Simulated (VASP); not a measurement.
Input of a VASP 6.6.1 run:

File POSCAR:

```
Ga
1.0
    2.7408712374      0.0000000000      0.0000000000
    0.0000000000      3.2372572884      0.0000000000
   -1.3252743986      0.0000000000      3.9363439549
Ga
2
Direct
    0.8654037300      0.2500000000      0.2298331700
    0.1345962700      0.7500000000      0.7701668300
```

INCAR.step1

```
ALGO = Normal ; EDIFF = 1E-4
ENCUT = 520 ; GGA = PE
ISMEAR = -1 ; LASPH = True
LCHARG = False ; LREAL = False
LWAVE = True ; NBANDS = 20
NELM = 100 ; PREC = Accurate
SIGMA = 0.05
```

INCAR.step2

```
ALGO = Normal ; EDIFF = 1E-8
ENCUT = 520 ; ISIF = 2
ISMEAR = -1 ; ISTART = 1
LASPH = True ; LCHARG = False
LEFG = True ; LMIXTAU = True
LREAL = False ; LWAVE = False
METAGGA = R2SCAN ; NBANDS = 20
NELM = 100 ; PREC = Accurate
SIGMA = 0.05
```

The input KPOINTS:

```
k-points
0
Gamma
  15 12 10
```

Potentials or basis: VASP PAW PBE potentials, release 64 (Ga_d).

Run with:

```sh
$ cat potpaw_PBE.64/Ga_d/POTCAR > POTCAR
$ cp INCAR.step1 INCAR
$ mpirun -np 1 vasp_std > vasp.out
$ cp INCAR.step2 INCAR
$ mpirun -np 1 vasp_std > vasp.out
```

(1) Predict the pressure.

(2) What does it give for the largest force?

(3) Predict the band gap on the k mesh.

## Answers

(1) 2.6 GPa.

(2) 0.071 eV/Å.

(3) zero (bands 13 and 14 overlap by 9.10 eV).

Caveat: without QUAD_EFG the Cq values of the log hold for a quadrupole moment of 1 mb, not for the nuclei; the PAW data sets were made with another functional, which shifts forces and pressure a little.

Run time: the VASP run behind this (2 atoms in its input) needed 11 min (wall time) on one MPI rank of Intel Xeon Platinum 8488C (Sapphire Rapids). The host was shared with other jobs, which can slow a run.
